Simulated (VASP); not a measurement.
KReSe2: single point with PBE

KReSe2:

```
CELL_PARAMETERS angstrom
1.96417 1.13401 7.13068
-1.96417 1.13401 7.13068
0.00000 -2.26803 7.13068
ATOMIC_POSITIONS crystal
K 0.50000 0.50000 0.50000
Re 0.00000 0.00000 0.00000
Se 0.26670 0.26670 0.26670
Se 0.73330 0.73330 0.73330
```

* Program: VASP 6.6.1
* Task: single point
* Functional: PBE
* Potentials or basis: VASP PAW PBE potentials, release 64 (K_sv, Re, Se)
* Cutoff: 520 eV
* k mesh: 8 × 8 × 8
* Occupations: fermi-dirac, width 0.05 eV
* Spin: no spin polarisation

| Quantity | Value |
| --- | --- |
| Pressure | -4.7 GPa |
| Largest force | 1.848 eV/Å |
| Band gap on the k mesh | zero (bands 14 and 15 overlap by 0.59 eV) |

Forces on the atoms (eV/Å):
```
K    0.000  0.000  0.000
Re   0.000  0.000  0.000
Se   0.000  0.000  1.848
Se   0.000  0.000 -1.848
```

Stress tensor (GPa, compression positive):
```
-4.68  0.00  0.00
 0.00 -4.68  0.00
 0.00  0.00 -4.81
```

Levels at points of the mesh, in eV from the Fermi level:
| k point | band 12 | band 13 | band 14 | band 15 | band 16 | band 17 |
| --- | --- | --- | --- | --- | --- | --- |
| (0.00, 0.00, 0.00) | -1.34 | -0.98 | -0.98 | -0.52 | 1.89 | 2.13 |
| (0.50, 0.00, 0.00) | -2.73 | -1.13 | -0.13 | -0.11 | 2.42 | 2.48 |
| (0.50, 0.50, 0.00) | -2.56 | -1.32 | -0.14 | -0.11 | 2.22 | 2.47 |
| (0.50, 0.50, 0.50) | -1.52 | -0.96 | -0.96 | -0.43 | 2.57 | 2.57 |

It took 15 min on 1 thread of Intel Xeon 8259CL, with other jobs on the host, peak memory 0.51 GiB.

Caveat: the cell stands under tension; spin-orbit coupling is left out, which moves the levels of the heavy elements; forces of over 1 eV/Å act on the atoms, so gaps and moduli don't describe the material at rest.
